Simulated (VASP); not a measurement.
# B2: relaxation of the atoms with PBE

System: B2, in a box.

```
B
1.0
     9.00000    0.00000    0.00000
     0.00000    9.35000    0.00000
     0.00000    0.00000   11.30000
B
2
Direct
  0.50000 0.50000 0.42920
  0.50000 0.50000 0.57080
```

```yaml
Program: VASP 6.6.1
Task: relaxation of the atoms
Functional: PBE
Potentials_or_basis: VASP PAW PBE potentials, release 64 (B)
Cutoff: 450 eV
k_mesh: 1 × 1 × 1
Occupations: fermi-dirac, width 0.05 eV
Spin: collinear spin
Starting_moments: "[1.0, 1.0] μB"
Dipole_correction: no
Further_INCAR_settings: ALGO = Normal; EDIFF = 1e-07; IBRION = 2; EDIFFG = -0.01; NSW = 80
```

| Quantity | Value |
| --- | --- |
| Energy gained by relaxing | 1.7 meV/atom |
| Ionic steps | 3 |
| Gap between the frontier levels | 0.81 eV |
| Net moment | 2.00 μB per cell |
| Site moments | B +0.44 μB |
| Valence electrons inside the program's atomic spheres | B 1.54 |

Step by step:
```csv
step,energy change (eV),largest force (eV/Å),pressure (GPa)
1,0.0000,0.3847,0.03
2,0.0004,0.3813,-0.03
3,-0.0034,0.0004,0.00
```

Final structure:
```xyz
2
Lattice="9.0000 0.0000 0.0000 0.0000 9.3500 0.0000 0.0000 0.0000 11.3000" Properties=species:S:1:pos:R:3 pbc="T T T"
B     4.5000    4.6750    4.8411
B     4.5000    4.6750    6.4589
```

Levels at points of the mesh, in eV from the valence-band top:
Spin up:
| k point | band 2 | band 3 | band 4 | band 5 | band 6 | band 7 |
| --- | --- | --- | --- | --- | --- | --- |
| (0.00, 0.00, 0.00) | -1.50 | 0.00 | 0.00 | 0.81 | 4.45 | 4.45 |
Spin down:
```
           k point  band 1  band 2  band 3  band 4  band 5  band 6  band 7
(0.00, 0.00, 0.00)   -6.06   -0.63    1.08    1.74    1.74    5.77    5.78
```

Wall time 5.5 min on 1 thread of Intel Xeon 8481C, on a shared host, peak memory 0.95 GiB.
